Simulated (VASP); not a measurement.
# BP (Imm2) in VASP: single point with PBE

Aim: the single point of BP with PBE.

Everything below comes from runs of VASP 6.6.1. Logs are shortened: lines on timing, memory, paths and dates and some standing lists are left out, and cuts for length are marked.

## 1. The cell of the first run

Symmetry: Imm2, No. 44, orthorhombic system. Conventional cell: a = 3.209 Å, b = 3.209 Å, c = 4.538 Å, α = 90.00°, β = 90.00°, γ = 90.00°. Within 2.5 Å of B (site symmetry mm2) lie 4 P at 1.90 to 2.04 Å. P (site symmetry mm2) has 4 B at 1.90 to 2.04 Å within 2.5 Å.

## 2. Single point, PBE (atom 2 (P) moved by [0.0, 0.0, 0.12] A)

Input file INCAR:

```
  PREC = Accurate
  ENCUT = 500
  EDIFF = 1E-6
  ISMEAR = -1
  SIGMA = 0.05
  LREAL = False
  LASPH = True
  NELM = 120
  ALGO = Normal
  ISIF = 2
  LWAVE = False
  LCHARG = False
  GGA = PE
  NBANDS = 11
  GGA_COMPAT = False
```

Input file KPOINTS:

```
regular mesh
0
Gamma
  15 15 15
```

Input file POSCAR:

```
BP
1.0
    0.0000000000      2.2690000000      2.2690000000
    2.2690000000      0.0000000000      2.2690000000
    2.2690000000      2.2690000000      0.0000000000
B P
1 1
Direct
    0.0000000000      0.0000000000      0.0000000000
    0.7764433671      0.7764433671      0.7235566329
```

Potentials or basis: VASP PAW PBE potentials, release 64 (B, P).

Started as:

```sh
$ cat potpaw_PBE.64/B/POTCAR potpaw_PBE.64/P/POTCAR > POTCAR
$ mpirun -np 1 vasp_std > vasp.out
```

OUTCAR:

```text
PREC = Accurate
   ENCUT = 500
   EDIFF = 1E-6
   ISMEAR = -1
   LREAL = False
   LASPH = True
   NELM = 120
   ISIF = 2
   GGA = PE

 ion  position               nearest neighbor table
   1  0.000  0.000  0.000-   2 1.90   2 1.90   2 2.04   2 2.04
   2  0.776  0.776  0.724-   1 1.90   1 1.90   1 2.04   1 2.04

  LATTYP: Found a face centered cubic cell.
 ALAT       =     4.5380000000

  Lattice vectors:

 A1 = (   0.0000000000,   2.2690000000,   2.2690000000)
 A2 = (   2.2690000000,   0.0000000000,   2.2690000000)
 A3 = (   2.2690000000,   2.2690000000,   0.0000000000)

Analysis of symmetry for initial positions (statically):
=====================================================================
 Subroutine PRICEL returns:
 Original cell was already a primitive cell.

 Routine SETGRP: Setting up the symmetry group for a
 face centered cubic supercell.

 Subroutine GETGRP returns: Found  4 space group operations
 (whereof  4 operations were pure point group operations)
 out of a pool of 48 trial point group operations.

The static configuration has the point symmetry C_2v.

Analysis of symmetry for dynamics (positions and initial velocities):
=====================================================================
 Subroutine PRICEL returns:
 Original cell was already a primitive cell.

 Routine SETGRP: Setting up the symmetry group for a
 face centered cubic supercell.

 Subroutine GETGRP returns: Found  4 space group operations
 (whereof  4 operations were pure point group operations)
 out of a pool of 48 trial point group operations.

The dynamic configuration has the point symmetry C_2v.

 Subroutine INISYM returns: Found  4 space group operations
 (whereof  4 operations are pure point group operations),
 and found     1 'primitive' translations

----------------------------------------------------------------------------------------

                                     Primitive cell

  volume of cell :      23.3633

  direct lattice vectors                    reciprocal lattice vectors
     0.000000000  2.269000000  2.269000000    -0.220361393  0.220361393  0.220361393
     2.269000000  0.000000000  2.269000000     0.220361393 -0.220361393  0.220361393
     2.269000000  2.269000000  0.000000000     0.220361393  0.220361393 -0.220361393

  length of vectors
     3.208850573  3.208850573  3.208850573     0.381677128  0.381677128  0.381677128

  position of ions in fractional coordinates (direct lattice)
     0.000000000  0.000000000  0.000000000
     0.776443367  0.776443367  0.723556633

  ion indices of the primitive-cell ions
   primitive index   ion index
                 1           1
                 2           2

----------------------------------------------------------------------------------------

 KPOINTS: regular mesh

Automatic generation of k-mesh.
 Grid dimensions read from file:
 generate k-points for:   15   15   15

 Generating k-lattice:

  Cartesian coordinates                     Fractional coordinates (reciprocal lattice)
    -0.014690760  0.014690760  0.014690760     0.066666667  0.000000000  0.000000000
     0.014690760 -0.014690760  0.014690760     0.000000000  0.066666667  0.000000000
     0.014690760  0.014690760 -0.014690760     0.000000000  0.000000000  0.066666667

  Length of vectors
     0.025445142  0.025445142  0.025445142

  Shift w.r.t. Gamma in fractional coordinates (k-lattice)
     0.000000000  0.000000000  0.000000000

 Subroutine IBZKPT returns following result:
 ===========================================

 Found    512 irreducible k-points:

 Following reciprocal coordinates:
            Coordinates               Weight
  0.000000  0.000000  0.000000      1.000000
  0.066667  0.000000  0.000000      4.000000
  0.000000  0.000000  0.066667      4.000000
  0.133333  0.000000  0.000000      4.000000
  0.000000  0.000000  0.133333      4.000000
  0.200000  0.000000  0.000000      4.000000
[... 16 lines left out ...]
  0.000000  0.200000  0.066667      8.000000
  0.066667  0.000000  0.200000      8.000000
 [... further k-points ...]
   k-points           NKPTS =    512   k-points in BZ     NKDIM =    512   number of bands    NBANDS=     11
   number of dos      NEDOS =    301   number of ions     NIONS =      2
   total plane-waves  NPLWV =  13824
   dimension x,y,z NGX =    24 NGY =   24 NGZ =   24
   dimension x,y,z NGXF=    48 NGYF=   48 NGZF=   48
   ions per type =               1   1
   NGX,Y,Z   is equivalent  to a cutoff of  12.43, 12.43, 12.43 a.u.
   NGXF,Y,Z  is equivalent  to a cutoff of  24.87, 24.87, 24.87 a.u.
 SYSTEM =  unknown system
   PREC   = accura    normal or accurate (medium, high low for compatibility)
   ISTART =      0    job   : 0-new  1-cont  2-samecut
   ICHARG =      2    charge: 1-file 2-atom 10-const
   ISPIN  =      1    spin polarized calculation?
   LNONCOLLINEAR =      F non collinear calculations
   LSORBIT =      F    spin-orbit coupling
   LASPH  =      T    aspherical Exc in radial PAW
   ENCUT  =  500.0 eV  36.75 Ry    6.06 a.u.   5.85  5.85  5.85*2*pi/ulx,y,z
   NELM   =    120;   NELMIN=  2; NELMDL= -5     # of ELM steps
   EDIFF  = 0.1E-05   stopping-criterion for ELM
   LREAL  =      F    real-space projection
   EDIFFG = 0.1E-04   stopping-criterion for IOM
   NSW    =      0    number of steps for IOM
   IBRION =     -1    ionic relax: 0-MD 1-quasi-New 2-CG
   NFREE  =      0    steps in history (QN), initial steepest desc. (CG)
   ISIF   =      2    stress and relaxation
   ISYM   =      2    0-nonsym 1-usesym 2-fastsym
   POTIM  = 0.5000    time-step for ionic-motion
   TEBEG  =    0.0;   TEEND  =   0.0 temperature during run
   PSTRESS=    0.0 pullay stress
   NELECT =       8.0000    total number of electrons
   NUPDOWN=      -1.0000    fix difference up-down
   EMIN   =  10.00;   EMAX   =-10.00  energy-range for DOS
   EFERMI =   0.00;   METHOD = LEGACY
   ISMEAR =    -1;   SIGMA  =   0.05  broadening in eV -4-tet -1-fermi 0-gaus
   EFERMI_NEDOS =   21; number of points for ismear=-14 and -15
   IALGO  =     38    algorithm
   IMIX   =      4    mixing-type and parameters
     AMIX     =   0.40;   BMIX     =  1.00
     AMIX_MAG =   1.60;   BMIX_MAG =  1.00
  volume/ion in A,a.u.               =      11.68        78.83
  Fermi-wavevector in a.u.,A,eV,Ry     =   1.145320  2.164342 17.847562  1.311759
  Thomas-Fermi vector in A             =   2.282009
   LORBIT       =      0    0 simple, 1 ext, 2 COOP (PROOUT), +10 PAW based schemes
   GGA     = PE    functional components
   LHFCALC =     F    Hartree Fock is set to
   AEXX    =    0.0000 exact exchange contribution
   IVDW    =     0    specifies the selected vdW correction
   LEPSILON=     F    determine dielectric tensor
   LRPA    =     F    only Hartree local field effects (RPA)
 non-spin polarized calculation
  energy-cutoff  :      500.00
  volume of cell :       23.36
 maximum number of plane-waves:       609
   NGX = 11   NGY = 11   NGZ = 11

 number of electron       8.0000000 magnetization

 Free energy of the ion-electron system (eV)
  ---------------------------------------------------
  ext. energy  EPLUGINS =         0.00000000
  ---------------------------------------------------
  free energy    TOTEN  =       -12.79461674 eV

  energy without entropy =      -12.79453895  energy(sigma->0) =      -12.79457785

 E-fermi :   8.3983     XC(G=0): -10.9093

 val. band max:        8.3552086893   @ k =   0.0000   0.0000   0.0000
 cond. band min:       8.5329532121   @ k =   0.4667   0.4667   0.0000
 fundamental gap:      0.1777445228
 Fermi energy:         8.3982735568

 k-point     1 :       0.0000    0.0000    0.0000
  band No.  band energies     occupation
      1      -8.0437      2.00000
      2       6.5057      2.00000
      3       7.5001      2.00000
      4       8.3552      1.40586
      5      10.2187      0.00000
      6      10.7444      0.00000
      7      11.4586      0.00000
      8      14.7548      0.00000
      9      18.8688      0.00000
     10      19.5363      0.00000
     11      19.5817      0.00000

 k-point     2 :       0.0667    0.0000    0.0000
  band No.  band energies     occupation
      1      -7.9641      2.00000
      2       6.4089      2.00000
      3       7.0295      2.00000
      4       7.8594      1.99996
      5      10.4995      0.00000
      6      11.0586      0.00000
      7      11.6158      0.00000
      8      14.9938      0.00000
      9      19.0189      0.00000
     10      19.2173      0.00000
     11      19.3916      0.00000

 k-point     3 :       0.0000    0.0000    0.0667
  band No.  band energies     occupation
      1      -7.9633      2.00000
      2       6.0841      2.00000
      3       7.2285      2.00000
      4       8.1170      1.99281
      5      10.5022      0.00000
      6      10.9239      0.00000
      7      11.6611      0.00000
      8      14.9904      0.00000
      9      18.9781      0.00000
     10      19.1015      0.00000
     11      19.3492      0.00000

 k-point     4 :       0.1333    0.0000    0.0000
  band No.  band energies     occupation
      1      -7.7268      2.00000
      2       5.6410      2.00000
      3       6.1645      2.00000
      4       7.3775      2.00000
      5      10.8709      0.00000
      6      11.4796      0.00000
      7      12.0067      0.00000
      8      15.6447      0.00000
      9      18.6544      0.00000
     10      18.6958      0.00000
     11      19.9341      0.00000
[... 239 lines left out ...]
 k-point    22 :       0.2000    0.0667    0.0000
  band No.  band energies     occupation
      1      -7.4112      2.00000
      2       4.5206      2.00000
      3       5.5633      2.00000
      4       7.0612      2.00000
      5      10.7826      0.00000
      6      11.8452      0.00000
      7      12.8463      0.00000
      8      15.7876      0.00000
      9      17.9693      0.00000
     10      19.2300      0.00000
     11      20.5490      0.00000

 k-point    23 :       0.0000    0.2000    0.0667
  band No.  band energies     occupation
      1      -7.4132      2.00000
      2       4.5887      2.00000
      3       5.7705      2.00000
      4       6.6973      2.00000
      5      10.8305      0.00000
      6      12.1659      0.00000
      7      12.5107      0.00000
      8      15.6076      0.00000
      9      18.1182      0.00000
     10      19.4152      0.00000
     11      20.6150      0.00000

 k-point    24 :       0.0667    0.0000    0.2000
  band No.  band energies     occupation
      1      -7.4051      2.00000
      2       3.9418      2.00000
      3       6.0797      2.00000
      4       7.2736      2.00000
      5      10.8346      0.00000
      6      11.9578      0.00000
      7      12.8179      0.00000
      8      15.6660      0.00000
      9      17.8471      0.00000
     10      18.9527      0.00000
     11      20.4321      0.00000

 [... further k-points ...]

------------------------ aborting loop because EDIFF is reached ----------------------------------------

  FORCE on cell =-STRESS in cart. coord.  units (eV):
  Direction    XX          YY          ZZ          XY          YZ          ZX
  --------------------------------------------------------------------------------------
  -------------------------------------------------------------------------------------
  Total        0.3938162      0.3938162      0.1529841      0.8874722      0.0000000      0.0000000
  in kB       27.0066501     27.0066501     10.4911587     60.8599904      0.0000000      0.0000000
  external PRESSURE =      21.5014863 kB  Pullay stress =       0.0000000 kB

 VOLUME and BASIS-vectors are now :
 -----------------------------------------------------------------------------
  energy-cutoff  :      500.00
  volume of cell :       23.36
      direct lattice vectors                 reciprocal lattice vectors
     0.000000000  2.269000000  2.269000000    -0.220361393  0.220361393  0.220361393
     2.269000000  0.000000000  2.269000000     0.220361393 -0.220361393  0.220361393
     2.269000000  2.269000000  0.000000000     0.220361393  0.220361393 -0.220361393

 POSITION                                       TOTAL-FORCE (eV/Angst)
 -----------------------------------------------------------------------------------
      0.00000      0.00000      0.00000        -0.000000     -0.000000      2.242992
      3.40350      3.40350      3.52350         0.000000      0.000000     -2.242992
 -----------------------------------------------------------------------------------
    total drift:                               -0.000000     -0.000000     -0.000060

  FREE ENERGIE OF THE ION-ELECTRON SYSTEM (eV)
  ---------------------------------------------------
  free  energy   TOTEN  =       -12.7946167423 eV

  energy  without entropy=      -12.7945389484  energy(sigma->0) =      -12.79457785
```

It took 1.8 min on 1 thread of Intel Xeon 8259CL, shared host; peak memory 0.23 GiB.

What came out:

| Item | Value |
| --- | --- |
| Free energy | -12.7946 eV |
| Pressure | 2.2 GPa |
| Largest force | 2.243 eV/Å |
| Band gap on the k mesh | 0.18 eV (least direct gap 1.86 eV) |

Forces in eV/Å, atoms in the order of the input:
```
B    0.000  0.000  2.243
P    0.000  0.000 -2.243
```

Caveat: the cell differs from its parent crystal (atom 2 (P) moved by [0.0, 0.0, 0.12] A); semilocal functionals underestimate gaps, and a narrow one can read as zero; forces of over 1 eV/Å act on the atoms, so gaps and moduli don't describe the material at rest.
